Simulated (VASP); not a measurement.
# MgSe (m): single point with PBEsol

MgSe (m):

```
CELL_PARAMETERS angstrom
4.10014 0.00000 0.00000
0.00000 5.79848 0.00000
0.00000 0.00000 4.30029
ATOMIC_POSITIONS crystal
Mg 0.00000 0.00508 0.00000
Mg 0.50000 0.50508 0.50000
Se 0.00000 0.24492 0.50000
Se 0.50000 0.74492 0.00000
```

```
Program                : VASP 6.6.1
Task                   : single point
Functional             : PBEsol
Potentials or basis    : VASP PAW PBE potentials, release 64 (Mg, Se)
Cutoff                 : 600 eV
k mesh                 : 8 × 6 × 6
Occupations            : gaussian, width 0.02 eV
Spin                   : no spin polarisation
Dipole correction      : no
Further INCAR settings : ALGO = Normal; EDIFF = 1e-06; NBANDS = 16
```

- Pressure: 1.1 GPa
- Band gap on the k mesh: 2.46 eV

Forces in eV/Å, atoms in the order of the input:
```
Mg   0.000  0.002  0.000
Mg   0.000  0.002  0.000
Se   0.000 -0.002  0.000
Se   0.000 -0.002  0.000
```

Stress tensor (GPa, compression positive):
```
 2.00  0.00  0.00
 0.00  1.25  0.00
 0.00  0.00 -0.02
```

Levels at points of the mesh, in eV from the valence-band top:
| k point | band 4 | band 5 | band 6 | band 7 | band 8 | band 9 | band 10 | band 11 | band 12 | band 13 |
| --- | --- | --- | --- | --- | --- | --- | --- | --- | --- | --- |
| (0.00, 0.00, 0.00) | -1.58 | -1.15 | -0.29 | -0.10 | 0.00 | 2.46 | 3.04 | 4.65 | 6.70 | 7.03 |
| (0.50, 0.00, 0.00) | -2.75 | -1.60 | -1.60 | -0.74 | -0.74 | 5.14 | 5.14 | 6.10 | 6.10 | 7.30 |
| (0.00, 0.50, 0.00) | -2.07 | -1.02 | -1.02 | -0.64 | -0.64 | 4.40 | 4.40 | 5.51 | 5.51 | 7.75 |
| (0.50, 0.50, 0.00) | -3.43 | -0.71 | -0.71 | -0.48 | -0.48 | 3.95 | 3.95 | 6.42 | 6.42 | 6.86 |
| (0.00, 0.00, 0.50) | -2.78 | -1.68 | -1.68 | -0.45 | -0.45 | 5.48 | 5.48 | 6.20 | 6.20 | 7.45 |
| (0.50, 0.00, 0.50) | -3.22 | -1.26 | -1.26 | -1.25 | -1.25 | 3.13 | 3.13 | 4.77 | 4.77 | 10.36 |
| (0.00, 0.50, 0.50) | -3.53 | -0.43 | -0.43 | -0.42 | -0.42 | 4.19 | 4.19 | 6.88 | 6.88 | 6.89 |
| (0.50, 0.50, 0.50) | -2.70 | -2.12 | -2.12 | -1.61 | -1.61 | 5.05 | 5.05 | 7.20 | 7.20 | 7.59 |

Wall time 3.5 min on 1 thread of Intel Xeon 8259CL, on a shared host, peak memory 0.35 GiB.

Caveat: the PAW data sets were made with another functional, which shifts forces and pressure a little. A hybrid or GW would open this gap; PBEsol tends to underestimate it.
